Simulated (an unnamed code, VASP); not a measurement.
## NaCl in VASP and in the unnamed code

File POSCAR:

```
NaCl
1.0
    0.0000000000      2.7186178606      2.7186178606
    2.7186178606      0.0000000000      2.7186178606
    2.7186178606      2.7186178606      0.0000000000
Na Cl
1 1
Direct
    0.0000000000      0.0000000000      0.0000000000
    0.5000000000      0.5000000000      0.5000000000
```

The input INCAR.step1:

```
PREC     = Accurate       # precision mode
ENCUT    = 520            # plane-wave cutoff, eV
EDIFF    = 1E-5           # SCF threshold, eV
ISMEAR   = 0              # smearing method
SIGMA    = 0.01           # smearing width, eV
LREAL    = F              # projectors in reciprocal space
LASPH    = T              # aspherical terms in the spheres
NELM     = 100            # most SCF steps
ALGO     = Normal         # electronic algorithm
ISIF     = 2              # what is computed and relaxed
LWAVE    = T              # write WAVECAR
GGA      = PE             # functional
NBANDS   = 14             # bands
```

INCAR.step2

```
PREC     = Accurate       # precision mode
ENCUT    = 520            # plane-wave cutoff, eV
EDIFF    = 1E-6           # SCF threshold, eV
ISMEAR   = 0              # smearing method
SIGMA    = 0.01           # smearing width, eV
LREAL    = F              # projectors in reciprocal space
LASPH    = T              # aspherical terms in the spheres
NELM     = 100            # most SCF steps
ALGO     = Normal         # electronic algorithm
ISIF     = 2              # what is computed and relaxed
LWAVE    = F              # write WAVECAR
LCHARG   = T              # write CHGCAR
GGA      = PE             # functional
LHFCALC  = T              # exact exchange
HFSCREEN = 0.2079         # screening, 1/A
PRECFOCK = Normal       
LELF     = T              # ELF
LVHAR    = T            
ISTART   = 1            
NBANDS   = 14             # bands
```

KPOINTS

```
Automatic mesh
0
Gamma
  6 6 6
```

Input for the unnamed code:

```yaml
crystal:
  lattice:
    - [0.0, 2.7186178606, 2.7186178606]
    - [2.7186178606, 0.0, 2.7186178606]
    - [2.7186178606, 2.7186178606, 0.0]
  atoms:
    - { symbol: Na, position: [0.0, 0.0, 0.0] }
    - { symbol: Cl, position: [0.5, 0.5, 0.5] }
kpoints:
  mp_grid: { grid: [6, 6, 6] }
  band_path:
    path:
      - [0.0, 0.0, 0.0]
      - [0.5, 0.0, 0.5]
      - [0.625, 0.25, 0.625]
      - [0.375, 0.375, 0.75]
      - [0.5, 0.5, 0.5]
      - [0.5, 0.25, 0.75]
    npoints: 1
hamiltonian:
  xc: hse06
scf:
  occupations: { method: fixed }
  n_extra_bands: 4
output:
  forces: true
  stress: true
  eigenvalues: true
  write_density: true
  write_potential: true
  elf: true
  volumetric_format: npy
```

Change from the starting cell: hydrostatic strain -3.0%.

Alike in both runs: task single point; functional HSE06; k mesh 6 × 6 × 6; no spin polarisation.

|  | VASP | unnamed code |
| --- | --- | --- |
| version | VASP 6.6.1 | unnamed code |
| potentials or method | VASP PAW PBE potentials, release 64 (Na_pv, Cl) | plane waves, PAW |
| plane-wave cutoff (eV) | 520 | 420 |
| occupations | gaussian, width 0.01 eV | fixed |
| valence electrons in the cell | 14 | 16 |

```csv
,VASP,unnamed code,unnamed code less VASP
gap on the k mesh at the Fermi level (eV),6.96,6.97,+0.010
pressure (GPa),3.9,3.8,-0.05
```

VASP's potentials hold 14 valence electrons a cell and the unnamed code's 16, so a difference there can come from the potentials and not from the codes. The unnamed code's warnings: stress exchange threshold loose, stress scf threshold loose.

Run times:

- unnamed code: 14 s of wall time on 1 NVIDIA H100 GPU, with 2 threads of an AMD EPYC 7R13 (Zen 3).

Each time is that of a single run on a shared host, so it is rough. A run may also have computed things that aren't shown. The unnamed code was a development build. These times show the scale of the cost.
